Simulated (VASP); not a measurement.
# SnO (P4/nmm) in VASP: notebook

SnO is run at these levels: PBE+D3(BJ); tasks: single point.

All numbers are computed with VASP 6.6.1; they aren't measurements. Logs are shortened: lines on timing, memory, paths and dates and some standing lists are left out, and cuts for length are marked.

### Step 1. The cell of the first run

Symmetry: P4/nmm, No. 129, tetragonal system. The conventional cell has a = 3.802 Å, b = 3.802 Å, c = 4.836 Å, α = 90.00°, β = 90.00°, γ = 90.00°. Sn (site symmetry 4mm) has 4 O at 2.22 Å within 2.9 Å. Within 2.9 Å of O (site symmetry -4m2) lie 4 Sn at 2.22 Å and 4 O at 2.69 Å.

### Step 2. Single point, PBE+D3(BJ)

Input file INCAR:

```
PREC     = Accurate       # precision mode
ENCUT    = 520            # plane-wave cutoff, eV
EDIFF    = 1E-6           # SCF threshold, eV
ISMEAR   = 0              # smearing method
SIGMA    = 0.1            # smearing width, eV
LREAL    = F              # projectors in reciprocal space
LASPH    = T              # aspherical terms in the spheres
NELM     = 100            # most SCF steps
ALGO     = Normal         # electronic algorithm
ISIF     = 2              # what is computed and relaxed
LWAVE    = F              # write WAVECAR
LCHARG   = T              # write CHGCAR
GGA      = PE             # functional
IVDW     = 12             # dispersion correction
LELF     = T              # ELF
LVHAR    = T            
NBANDS   = 28             # bands
```

Input file KPOINTS:

```
Automatic mesh
0
Gamma
  6 6 4
```

Input file POSCAR:

```
SnO
1.0
    3.8020000000      0.0000000000      0.0000000000
    0.0000000000      3.8020000000      0.0000000000
    0.0000000000      0.0000000000      4.8360000000
Sn O
2 2
Direct
    0.0000000000      0.5000000000      0.2385000000
    0.5000000000      0.0000000000      0.7615000000
    0.0000000000      0.0000000000      0.0000000000
    0.5000000000      0.5000000000      0.0000000000
```

Potentials or basis: VASP PAW PBE potentials, release 64 (Sn_d, O).

Launch:

```bash
> cat potpaw_PBE.64/Sn_d/POTCAR potpaw_PBE.64/O/POTCAR > POTCAR
> mpirun -np 1 vasp_std > vasp.out
```

OUTCAR:

```text
PREC = Accurate
   ENCUT = 520
   EDIFF = 1E-6
   ISMEAR = 0
   LREAL = F
   LASPH = T
   NELM = 100
   ISIF = 2
   GGA = PE
   IVDW = 12
 IVDW          = 12

 ion  position               nearest neighbor table
   1  0.000  0.500  0.239-   3 2.22   4 2.22   3 2.22   4 2.22   2 3.54   2 3.54   2 3.54   2 3.54
                             2 3.69   2 3.69   2 3.69   2 3.69
   2  0.500  0.000  0.761-   3 2.22   4 2.22   4 2.22   3 2.22   1 3.54   1 3.54   1 3.54   1 3.54
                             1 3.69   1 3.69   1 3.69   1 3.69
   3  0.000  0.000  0.000-   1 2.22   2 2.22   1 2.22   2 2.22
   4  0.500  0.500  0.000-   1 2.22   2 2.22   2 2.22   1 2.22

  LATTYP: Found a simple tetragonal cell.
 ALAT       =     3.8020000000
 C/A-ratio  =     1.2719621252

  Lattice vectors:

 A1 = (   3.8020000000,   0.0000000000,   0.0000000000)
 A2 = (   0.0000000000,   3.8020000000,   0.0000000000)
 A3 = (   0.0000000000,   0.0000000000,   4.8360000000)

Analysis of symmetry for initial positions (statically):
=====================================================================
 Subroutine PRICEL returns:
 Original cell was already a primitive cell.

 Routine SETGRP: Setting up the symmetry group for a
 simple tetragonal supercell.

 Subroutine GETGRP returns: Found 16 space group operations
 (whereof  8 operations were pure point group operations)
 out of a pool of 16 trial point group operations.

The static configuration has the point symmetry D_2d.
 The point group associated with its full space group is D_4h.

Analysis of symmetry for dynamics (positions and initial velocities):
=====================================================================
 Subroutine PRICEL returns:
 Original cell was already a primitive cell.

 Routine SETGRP: Setting up the symmetry group for a
 simple tetragonal supercell.

 Subroutine GETGRP returns: Found 16 space group operations
 (whereof  8 operations were pure point group operations)
 out of a pool of 16 trial point group operations.

The dynamic configuration has the point symmetry D_2d.
 The point group associated with its full space group is D_4h.

 Subroutine INISYM returns: Found 16 space group operations
 (whereof  8 operations are pure point group operations),
 and found     1 'primitive' translations

----------------------------------------------------------------------------------------

                                     Primitive cell

  volume of cell :      69.9054

  direct lattice vectors                    reciprocal lattice vectors
     3.802000000  0.000000000  0.000000000     0.263019463  0.000000000  0.000000000
     0.000000000  3.802000000  0.000000000     0.000000000  0.263019463  0.000000000
     0.000000000  0.000000000  4.836000000     0.000000000  0.000000000  0.206782465

  length of vectors
     3.802000000  3.802000000  4.836000000     0.263019463  0.263019463  0.206782465

  position of ions in fractional coordinates (direct lattice)
     0.000000000  0.500000000  0.238500000
     0.500000000  0.000000000  0.761500000
     0.000000000  0.000000000  0.000000000
     0.500000000  0.500000000  0.000000000

  ion indices of the primitive-cell ions
   primitive index   ion index
                 1           1
                 2           2
                 3           3
                 4           4

----------------------------------------------------------------------------------------

 KPOINTS: Automatic mesh

Automatic generation of k-mesh.
 Grid dimensions read from file:
 generate k-points for:    6    6    4

 Generating k-lattice:

  Cartesian coordinates                     Fractional coordinates (reciprocal lattice)
     0.043836577  0.000000000  0.000000000     0.166666667  0.000000000  0.000000000
     0.000000000  0.043836577  0.000000000     0.000000000  0.166666667  0.000000000
     0.000000000  0.000000000  0.051695616     0.000000000  0.000000000  0.250000000

  Length of vectors
     0.043836577  0.043836577  0.051695616

  Shift w.r.t. Gamma in fractional coordinates (k-lattice)
     0.000000000  0.000000000  0.000000000

 Subroutine IBZKPT returns following result:
 ===========================================

 Found     30 irreducible k-points:

 Following reciprocal coordinates:
            Coordinates               Weight
  0.000000  0.000000  0.000000      1.000000
  0.166667  0.000000  0.000000      4.000000
  0.333333  0.000000  0.000000      4.000000
  0.500000  0.000000  0.000000      2.000000
  0.166667  0.166667  0.000000      4.000000
  0.333333  0.166667  0.000000      8.000000
[... 16 lines left out ...]
  0.333333  0.000000  0.500000      4.000000
  0.500000  0.000000  0.500000      2.000000
 [... further k-points ...]
   k-points           NKPTS =     30   k-points in BZ     NKDIM =     30   number of bands    NBANDS=     28
   number of dos      NEDOS =    301   number of ions     NIONS =      4
   total plane-waves  NPLWV =  28224
   dimension x,y,z NGX =    28 NGY =   28 NGZ =   36
   dimension x,y,z NGXF=    56 NGYF=   56 NGZF=   72
   ions per type =               2   2
   NGX,Y,Z   is equivalent  to a cutoff of  12.24, 12.24, 12.38 a.u.
   NGXF,Y,Z  is equivalent  to a cutoff of  24.49, 24.49, 24.75 a.u.
 SYSTEM =  unknown system
   PREC   = accura    normal or accurate (medium, high low for compatibility)
   ISTART =      0    job   : 0-new  1-cont  2-samecut
   ICHARG =      2    charge: 1-file 2-atom 10-const
   ISPIN  =      1    spin polarized calculation?
   LNONCOLLINEAR =      F non collinear calculations
   LSORBIT =      F    spin-orbit coupling
   LASPH  =      T    aspherical Exc in radial PAW
   ENCUT  =  520.0 eV  38.22 Ry    6.18 a.u.   7.07  7.07  8.99*2*pi/ulx,y,z
   NELM   =    100;   NELMIN=  2; NELMDL= -5     # of ELM steps
   EDIFF  = 0.1E-05   stopping-criterion for ELM
   LREAL  =      F    real-space projection
   EDIFFG = 0.1E-04   stopping-criterion for IOM
   NSW    =      0    number of steps for IOM
   IBRION =     -1    ionic relax: 0-MD 1-quasi-New 2-CG
   NFREE  =      0    steps in history (QN), initial steepest desc. (CG)
   ISIF   =      2    stress and relaxation
   ISYM   =      2    0-nonsym 1-usesym 2-fastsym
   POTIM  = 0.5000    time-step for ionic-motion
   TEBEG  =    0.0;   TEEND  =   0.0 temperature during run
   PSTRESS=    0.0 pullay stress
   NELECT =      40.0000    total number of electrons
   NUPDOWN=      -1.0000    fix difference up-down
   EMIN   =  10.00;   EMAX   =-10.00  energy-range for DOS
   EFERMI =   0.00;   METHOD = LEGACY
   ISMEAR =     0;   SIGMA  =   0.10  broadening in eV -4-tet -1-fermi 0-gaus
   EFERMI_NEDOS =   21; number of points for ismear=-14 and -15
   IALGO  =     38    algorithm
   IMIX   =      4    mixing-type and parameters
     AMIX     =   0.40;   BMIX     =  1.00
     AMIX_MAG =   1.60;   BMIX_MAG =  1.00
  volume/ion in A,a.u.               =      17.48       117.94
  Fermi-wavevector in a.u.,A,eV,Ry     =   1.359121  2.568365 25.132801  1.847209
  Thomas-Fermi vector in A             =   2.485896
   LORBIT       =      0    0 simple, 1 ext, 2 COOP (PROOUT), +10 PAW based schemes
   GGA     = PE    functional components
   LHFCALC =     F    Hartree Fock is set to
   AEXX    =    0.0000 exact exchange contribution
   IVDW    =    12    specifies the selected vdW correction
   LEPSILON=     F    determine dielectric tensor
   LRPA    =     F    only Hartree local field effects (RPA)
 non-spin polarized calculation
 Gauss-broadening in eV      SIGMA  =   0.10
  energy-cutoff  :      520.00
  volume of cell :       69.91
 maximum number of plane-waves:      1902
   NGX = 15   NGY = 15   NGZ = 17

 number of electron      39.9999990 magnetization

 Free energy of the ion-electron system (eV)
  ---------------------------------------------------
  ext. energy  EPLUGINS =         0.00000000
  ---------------------------------------------------
  free energy    TOTEN  =       -22.67010647 eV

  energy without entropy =      -22.66842239  energy(sigma->0) =      -22.66926443

 E-fermi :   7.2420     XC(G=0): -10.2692

 val. band max:        7.2340390450   @ k =   0.0000   0.0000   0.0000
 cond. band min:       7.2648825486   @ k =   0.5000   0.5000   0.0000
 fundamental gap:      0.0308435036
 Fermi energy:         7.2419735267

 k-point     1 :       0.0000    0.0000    0.0000
  band No.  band energies     occupation
      1     -14.8293      2.00000
      2     -14.3888      2.00000
      3     -14.3888      2.00000
      4     -14.3867      2.00000
      5     -14.3437      2.00000
      6     -14.3357      2.00000
[... 20 lines left out ...]
     27      13.9442      0.00000
     28      14.3545      0.00000

 k-point     2 :       0.1667    0.0000    0.0000
  band No.  band energies     occupation
      1     -14.8145      2.00000
      2     -14.4056      2.00000
      3     -14.3834      2.00000
      4     -14.3820      2.00000
      5     -14.3549      2.00000
      6     -14.3460      2.00000
[... 20 lines left out ...]
     27      14.2265      0.00000
     28      16.2333      0.00000

 k-point     3 :       0.3333    0.0000    0.0000
  band No.  band energies     occupation
      1     -14.7729      2.00000
      2     -14.5672      2.00000
      3     -14.3680      2.00000
      4     -14.3662      2.00000
      5     -14.3501      2.00000
      6     -14.3477      2.00000
[... 20 lines left out ...]
     27      14.7226      0.00000
     28      17.4483      0.00000

 k-point     4 :       0.5000    0.0000    0.0000
  band No.  band energies     occupation
      1     -14.6968      2.00000
      2     -14.6968      2.00000
      3     -14.3543      2.00000
      4     -14.3543      2.00000
      5     -14.3512      2.00000
      6     -14.3512      2.00000
[... 578 lines left out ...]
     27      15.3508      0.00000
     28      16.4817      0.00000

 k-point    23 :       0.3333    0.0000    0.5000
  band No.  band energies     occupation
      1     -14.7741      2.00000
      2     -14.5952      2.00000
      3     -14.3830      2.00000
      4     -14.3721      2.00000
      5     -14.3509      2.00000
      6     -14.3490      2.00000
[... 20 lines left out ...]
     27      15.6257      0.00000
     28      17.3439      0.00000

 k-point    24 :       0.5000    0.0000    0.5000
  band No.  band energies     occupation
      1     -14.7133      2.00000
      2     -14.7133      2.00000
      3     -14.3861      2.00000
      4     -14.3861      2.00000
      5     -14.3441      2.00000
      6     -14.3441      2.00000
[... 20 lines left out ...]
     27      16.1612      0.00000
     28      16.1612      0.00000

 [... further k-points ...]

------------------------ aborting loop because EDIFF is reached ----------------------------------------

 Edisp (eV)   -0.94090

 E8    (eV) :    -0.4081

  FORCE on cell =-STRESS in cart. coord.  units (eV):
  Direction    XX          YY          ZZ          XY          YZ          ZX
  --------------------------------------------------------------------------------------
  -------------------------------------------------------------------------------------
  Total       1.12580     1.12580     0.65399     0.00000     0.00000     0.00000
  in kB      25.80237    25.80237    14.98900     0.00000     0.00000     0.00000
  external pressure =       22.20 kB  Pullay stress =        0.00 kB

 VOLUME and BASIS-vectors are now :
 -----------------------------------------------------------------------------
  energy-cutoff  :      520.00
  volume of cell :       69.91
      direct lattice vectors                 reciprocal lattice vectors
     3.802000000  0.000000000  0.000000000     0.263019463  0.000000000  0.000000000
     0.000000000  3.802000000  0.000000000     0.000000000  0.263019463  0.000000000
     0.000000000  0.000000000  4.836000000     0.000000000  0.000000000  0.206782465

 POSITION                                       TOTAL-FORCE (eV/Angst)
 -----------------------------------------------------------------------------------
      0.00000      1.90100      1.15339         0.000000      0.000000      0.470319
      1.90100      0.00000      3.68261         0.000000      0.000000     -0.470319
      0.00000      0.00000      0.00000         0.000000     -0.000000      0.000000
      1.90100      1.90100      0.00000         0.000000      0.000000      0.000000
 -----------------------------------------------------------------------------------
    total drift:                                0.000000      0.000000      0.000000

  FREE ENERGIE OF THE ION-ELECTRON SYSTEM (eV)
  ---------------------------------------------------
  free  energy   TOTEN  =       -23.6110052873 eV

  energy  without entropy=      -23.6093212028  energy(sigma->0) =      -23.61016325
```

Wall time 36 s (1 thread of Intel Xeon Platinum 8488C (Sapphire Rapids), shared host); peak memory 0.21 GiB.

Results:

* Free energy: -23.6110 eV
* Pressure: 2.2 GPa
* Largest force: 0.470 eV/Å
* Dispersion energy per atom: -0.235 eV

Forces on the atoms (eV/Å):
```
Sn   0.000  0.000  0.470
Sn   0.000  0.000 -0.470
O    0.000  0.000  0.000
O    0.000  0.000  0.000
```

Levels at points of the mesh, in eV from the Fermi level:
```
           k point  band 18  band 19  band 20  band 21  band 22  band 23
(0.00, 0.00, 0.00)    -3.23    -3.23    -0.01     2.09     4.37     4.64
(0.50, 0.00, 0.00)    -4.91    -2.77    -2.77     3.17     3.17     5.88
(0.50, 0.50, 0.00)    -2.57    -1.93    -1.93     0.02     0.02     4.43
(0.00, 0.00, 0.50)    -3.24    -3.14    -2.29     1.69     2.92     2.92
(0.50, 0.00, 0.50)    -4.87    -1.79    -1.79     2.55     2.55     5.39
(0.50, 0.50, 0.50)    -2.73    -2.57    -2.57     2.29     2.29     4.03
```

Caveat: spin-orbit coupling is left out, which moves the levels of the heavy elements; pairwise dispersion overbinds metals, which lowers pressure and volume.

### Step 3. Single point, PBE+D3(BJ)

This run uses another cell than the first one, of 17.52 Å³/atom, 1.002 times its volume.

Input file INCAR:

```
PREC = Accurate ; ENCUT = 520
EDIFF = 1E-6 ; ISMEAR = 0
SIGMA = 0.1 ; LREAL = False
LASPH = True ; NELM = 60
ALGO = Normal ; ISIF = 2
LWAVE = False ; LCHARG = True
GGA = PE ; IVDW = 12
LELF = True ; LVHAR = True
NBANDS = 28
```

Input file KPOINTS:

```
Automatic mesh
0
Gamma
  12 12 10
```

Input file POSCAR:

```
SnO
1.0
    3.8363720850      0.0000000000      0.0000000000
    0.0000000000      3.8363720850      0.0000000000
    0.0000000000      0.0000000000      4.7605102612
Sn O
2 2
Direct
    0.0000000000      0.5000000000      0.2432464796
    0.5000000000      0.0000000000      0.7567535204
    0.0000000000      0.0000000000      0.0000000000
    0.5000000000      0.5000000000      0.0000000000
```

Potentials or basis: VASP PAW PBE potentials, release 64 (Sn_d, O).

Launch:

```bash
> cat potpaw_PBE.64/Sn_d/POTCAR potpaw_PBE.64/O/POTCAR > POTCAR
> mpirun -np 1 vasp_std > vasp.out
```

It took 4 min on 1 thread of Intel Xeon 6975P-C, shared host; peak memory 0.38 GiB.

Results (log left out):

| Item | Value |
| --- | --- |
| Free energy | -23.6286 eV |
| Pressure | 0.3 GPa |
| Largest force | 0.091 eV/Å |
| Dispersion energy per atom | -0.235 eV |

Forces on the atoms (eV/Å):
```
Sn   0.000  0.000  0.091
Sn   0.000  0.000 -0.091
O    0.000  0.000  0.000
O    0.000  0.000  0.000
```

Levels at points of the mesh, in eV from the Fermi level:
| k point | band 18 | band 19 | band 20 | band 21 | band 22 | band 23 |
| --- | --- | --- | --- | --- | --- | --- |
| (0.00, 0.00, 0.00) | -3.13 | -3.13 | -0.08 | 2.09 | 4.46 | 4.46 |
| (0.50, 0.00, 0.00) | -4.77 | -2.74 | -2.74 | 3.22 | 3.22 | 5.73 |
| (0.50, 0.50, 0.00) | -2.48 | -1.92 | -1.92 | -0.07 | -0.07 | 4.48 |
| (0.00, 0.00, 0.50) | -3.15 | -3.08 | -2.15 | 1.64 | 2.76 | 2.76 |
| (0.50, 0.00, 0.50) | -4.72 | -1.74 | -1.74 | 2.63 | 2.63 | 5.21 |
| (0.50, 0.50, 0.50) | -2.80 | -2.48 | -2.48 | 2.27 | 2.27 | 4.15 |

Caveat: spin-orbit coupling is left out, which moves the levels of the heavy elements; pairwise dispersion overbinds metals, which lowers pressure and volume.

### Step 4. Single point, PBE+D3(BJ)

Input file INCAR:

```
PREC     = Accurate       # precision mode
ENCUT    = 910            # plane-wave cutoff, eV
EDIFF    = 1E-6           # SCF threshold, eV
ISMEAR   = 0              # smearing method
SIGMA    = 0.1            # smearing width, eV
LREAL    = F              # projectors in reciprocal space
LASPH    = T              # aspherical terms in the spheres
NELM     = 120            # most SCF steps
ALGO     = Normal         # electronic algorithm
ISIF     = 2              # what is computed and relaxed
LWAVE    = F              # write WAVECAR
LCHARG   = T              # write CHGCAR
GGA      = PE             # functional
IVDW     = 12             # dispersion correction
LELF     = T              # ELF
LVHAR    = T            
NBANDS   = 28             # bands
GGA_COMPAT= F
```

Input file KPOINTS:

```
Automatic mesh
0
Gamma
  6 6 4
```

Input file POSCAR:

```
SnO
1.0
    3.8020000000      0.0000000000      0.0000000000
    0.0000000000      3.8020000000      0.0000000000
    0.0000000000      0.0000000000      4.8360000000
Sn O
2 2
Direct
    0.0000000000      0.5000000000      0.2385000000
    0.5000000000      0.0000000000      0.7615000000
    0.0000000000      0.0000000000      0.0000000000
    0.5000000000      0.5000000000      0.0000000000
```

Potentials or basis: VASP PAW PBE potentials, release 64 (Sn_d, O_h).

Launch:

```bash
> cat potpaw_PBE.64/Sn_d/POTCAR potpaw_PBE.64/O_h/POTCAR > POTCAR
> mpirun -np 1 vasp_std > vasp.out
```

It took 2.2 min on 1 thread of Intel Xeon Platinum 8259CL at 2.50GHz (Skylake/Cascade Lake), shared host; peak memory 0.33 GiB.

It converged, with:

* Free energy: -23.6256 eV
* Pressure: 2.1 GPa
* Largest force: 0.462 eV/Å
* Dispersion energy per atom: -0.235 eV

Forces in eV/Å, atoms in the order of the input:
```
Sn   0.000  0.000  0.462
Sn   0.000  0.000 -0.462
O    0.000  0.000  0.000
O    0.000  0.000  0.000
```

Stress tensor (GPa, compression positive):
```
2.45 0.00 0.00
0.00 2.45 0.00
0.00 0.00 1.36
```

Levels at points of the mesh, in eV from the Fermi level:
```tsv
k point	band 18	band 19	band 20	band 21	band 22	band 23
(0.00, 0.00, 0.00)	-3.23	-3.23	-0.01	2.09	4.37	4.64
(0.50, 0.00, 0.00)	-4.91	-2.77	-2.77	3.17	3.17	5.88
(0.50, 0.50, 0.00)	-2.57	-1.93	-1.93	0.02	0.02	4.43
(0.00, 0.00, 0.50)	-3.24	-3.14	-2.29	1.69	2.92	2.92
(0.50, 0.00, 0.50)	-4.87	-1.80	-1.80	2.55	2.55	5.39
(0.50, 0.50, 0.50)	-2.73	-2.57	-2.57	2.29	2.29	4.03
```

Caveat: the cutoff is under 1.25 times the usual one of these potentials, so pressure, stress and relaxed cells hold a basis-set (Pulay) error; spin-orbit coupling is left out, which moves the levels of the heavy elements; pairwise dispersion overbinds metals, which lowers pressure and volume.

### Step 5. The runs side by side

| potentials or basis | cell | k mesh | cutoff (eV) | second run | pressure (GPa) | largest force (eV/Å) |
| --- | --- | --- | --- | --- | --- | --- |
| VASP PAW PBE potentials, release 64 (Sn_d, O) | a = 3.802, b = 3.802, c = 4.836 Å, 4 atoms | 6 × 6 × 4 | 520 | - | 2.2 | 0.47 |
| VASP PAW PBE potentials, release 64 (Sn_d, O) | a = 3.836, b = 3.836, c = 4.761 Å, 4 atoms | 12 × 12 × 10 | 520 | - | 0.3 | 0.09 |
| VASP PAW PBE potentials, release 64 (Sn_d, O_h) | a = 3.802, b = 3.802, c = 4.836 Å, 4 atoms | 6 × 6 × 4 | 910 | hard_potentials | 2.1 | 0.46 |

Alike in all rows: task single point; level PBE+D3(BJ); no spin polarisation; smearing gaussian 0.1 eV.

Caveats: spin-orbit coupling is left out, which moves the levels of the heavy elements; pairwise dispersion overbinds metals, which lowers pressure and volume; the cutoff is under 1.25 times the usual one of these potentials, so pressure, stress and relaxed cells hold a basis-set (Pulay) error (some runs).

Total energies depend on the potentials used, so only differences within one code and one set of settings carry meaning.
